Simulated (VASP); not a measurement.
A run of VASP 6.6.1:

The input INCAR:

```
SYSTEM = Ga2SbN
ALGO = Normal ; EDIFF = 1E-6
ENCUT = 600 ; GGA = PE
GGA_COMPAT = .False. ; ISIF = 2
ISMEAR = -1 ; LASPH = .True.
LCHARG = .False. ; LREAL = .False.
LWAVE = .False. ; NBANDS = 26
NELM = 120 ; PREC = Accurate
SIGMA = 0.15
```

The input KPOINTS:

```
k-points
0
Gamma
  18 18 6
  0 0 0
```

POSCAR

```
Ga2SbN
1.0
    3.1397957210      0.0000000000      0.0000000000
   -1.5698978605      2.7191428571      0.0000000000
    0.0000000000      0.0000000000      8.3856753717
Ga Sb N
2 1 1
Direct
    0.3333333333      0.6666666667      0.1379617654
    0.6666666667      0.3333333333      0.4562595515
    0.6666666667      0.3333333333      0.7798132011
    0.3333333333      0.6666666667      0.3759654820
```

Potentials or basis: VASP PAW PBE potentials, release 64 (Ga_d, Sb, N).

The run is started by

```bash
$ cat potpaw_PBE.64/Ga_d/POTCAR potpaw_PBE.64/Sb/POTCAR potpaw_PBE.64/N/POTCAR > POTCAR
$ mpirun -np 1 vasp_std > vasp.out
```

Hardware: 1 thread of Oxide Virtual Turin-like Processor (shared host).

Task: Estimate the wall time of this run.

Result: Run time: 12 min on 1 thread of Oxide Virtual Turin-like Processor, with other jobs on the host, peak memory 0.52 GiB. Counts: scf iterations 15, k points 202.
